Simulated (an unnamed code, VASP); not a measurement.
# Two plane-wave programs on GaAs

File INCAR:

```
ALGO = Normal
EDIFF = 1E-6
ENCUT = 520
GGA = PE
ISIF = 2
ISMEAR = 0
LASPH = True
LCHARG = False
LREAL = False
LWAVE = False
NBANDS = 16
NELM = 80
PREC = Accurate
SIGMA = 0.15
```

KPOINTS

```
k-points
0
Gamma
  22 12 22
```

POSCAR

```
GaAs
1.0
    2.6990449059      0.0000000000      0.0000000000
    0.0000000000      5.2858693172      0.0000000000
    0.0000000000      0.0000000000      2.7443774879
Ga As
1 1
Direct
    0.0000000000      0.5000000000      0.8247705927
    0.0000000000      0.0000000000      0.8252294073
```

Input for the unnamed code:

```yaml
crystal:
  lattice:
    - [2.6990449059, 0.0, 0.0]
    - [0.0, 5.2858693172, 0.0]
    - [0.0, 0.0, 2.7443774879]
  atoms:
    - { symbol: Ga, position: [0.0, 0.5, 0.8247705927] }
    - { symbol: As, position: [0.0, 0.0, 0.8252294073] }
basis:
  ecutwfc: 420
kpoints:
  mp_grid: { grid: [22, 12, 22] }
hamiltonian:
  xc: pbe
scf:
  occupations: { method: gaussian, width: 0.15 }
output:
  forces: true
  stress: true
  eigenvalues: true
```

Change from the starting cell: strain -0.0300 x Voigt [0, 1, 0, 0, 0, 0], atoms carried along.

Alike in both runs: task single point; functional PBE; k mesh 22 × 12 × 22; occupations gaussian, width 0.15 eV; no spin polarisation.

```csv
,VASP,unnamed code
version,VASP 6.6.1,unnamed code
potentials or method,"VASP PAW PBE potentials, release 64 (Ga_d, As), cutoff 520 eV","scalar-relativistic, plane waves, PAW"
valence electrons in the cell,18,28
```

|  | VASP | unnamed code | unnamed code less VASP |
| --- | --- | --- | --- |
| gap on the k mesh at the Fermi level (eV) | none | none | - |
| pressure (GPa) | 2.2 | 2.0 | -0.16 |
| traceless stress, the component that is largest in VASP (GPa) | 3.27 | 3.24 | -0.029 |

A gap of «none» marks a metal or a gap that the smearing closes. VASP's potentials hold 18 valence electrons a cell and the unnamed code's 28, so a difference there can come from the potentials and not from the codes.

Cost of the runs:

|  | unnamed code | VASP |
| --- | --- | --- |
| wall time | 18 s | not given |
| run on | 1 thread | 1 core |
| processor | AMD EPYC 9R45 (Zen 5) | Intel Xeon Platinum 8259CL (Skylake/Cascade Lake) |
| launch command | `dft run input.yaml --threads 1 --pin off --max-ram 2560MiB --backend cpu --events-out ev --progress --plain --runs-dir out` | `mpirun -np 1 vasp_std > vasp.out` |

Each time is that of a single run on a host shared with other jobs, which can slow it. A run may also have computed things that aren't shown. The unnamed code was a development build.
